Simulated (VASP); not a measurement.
A run of VASP 6.6.1 is set up as follows.

File INCAR:

```
ALGO     = Normal         # electronic algorithm
EDIFF    = 1E-6           # SCF threshold, eV
ENCUT    = 400            # plane-wave cutoff, eV
GGA      = PE             # functional
GGA_COMPAT= False        
ISIF     = 2              # what is computed and relaxed
ISMEAR   = 1              # smearing method
LASPH    = True           # aspherical terms in the spheres
LCHARG   = False          # write CHGCAR
LREAL    = Auto         
LWAVE    = False          # write WAVECAR
NBANDS   = 99             # bands
NELM     = 120            # most SCF steps
PREC     = Accurate       # precision mode
SIGMA    = 0.1            # smearing width, eV
```

The input KPOINTS:

```
k-points
0
Gamma
  1 1 1
```

The input POSCAR:

```
Ti7Al24
1.0
    7.6895028900      0.0000000000      0.0000000000
    0.0000000000      7.6895028900      0.0000000000
    0.0000000000      0.0000000000      8.6237151300
Ti Al
7 24
Direct
    0.0056596637     -0.0023197859      0.0000887089
   -0.0005962674      0.4997219007     -0.0004777523
    0.2490682463      0.3516180485      0.4994916849
    0.4945555070     -0.0022426677      0.0001189742
    0.7496336346      0.2274932496      0.4995893226
    0.5006880230      0.4996679311     -0.0003737368
    0.7496176388      0.7783529164      0.4996346627
    0.0344443593     -0.0064543834      0.5000677707
    0.2501019933      0.2448930740     -0.0005114965
   -0.0009254174      0.2519657028      0.2568562350
    0.2498699887     -0.0006658428      0.7617669300
   -0.0011458478      0.2518425479      0.7427887985
    0.2498529525     -0.0006004289      0.2381898021
   -0.0471921274      0.5070166506      0.4999700170
    0.2501815823      0.7487110783     -0.0005082496
   -0.0030987699      0.7440309318      0.2630964690
    0.2507259608      0.4976081100      0.7751388931
   -0.0034492477      0.7442178099      0.7366998914
    0.2502856202      0.4975668850      0.2231102223
    0.4647823209     -0.0064675182      0.5001446517
    0.7500949128      0.2429526364     -0.0000204088
    0.5007126020      0.2514918100      0.2568447550
    0.7503658016     -0.0014535400      0.7567935515
    0.5011922169      0.2510791696      0.7429352551
    0.7501253439     -0.0016103772      0.2427431760
    0.5446400190      0.5072455340      0.5003668297
    0.7500861997      0.7523598187      0.0000068416
    0.5030344686      0.7445781713      0.2627956705
    0.7497270087      0.4951495636      0.7667567748
    0.5037637745      0.7451412766      0.7373047352
    0.7496398769      0.4953344910      0.2330849257
```

Potentials or basis: VASP PAW PBE potentials, release 64 (Ti_sv, Al).

Run with:

```sh
$ cat potpaw_PBE.64/Ti_sv/POTCAR potpaw_PBE.64/Al/POTCAR > POTCAR
$ mpirun -np 1 vasp_gam > vasp.out
```

(1) What does it give for the largest force?

(2) What does it give for the pressure?

Results:

(1) 4.160 eV/Å.

(2) 0.6 GPa.

Caveat: the k points lie up to 0.82 Å⁻¹ apart, too coarse for converged energies, forces and pressures.

Time and hardware: the PBE single point behind this (31 atoms in its input) needed 2 min of wall time on one MPI rank of Intel Xeon 8481C. The host was shared with other jobs, which can slow a run.
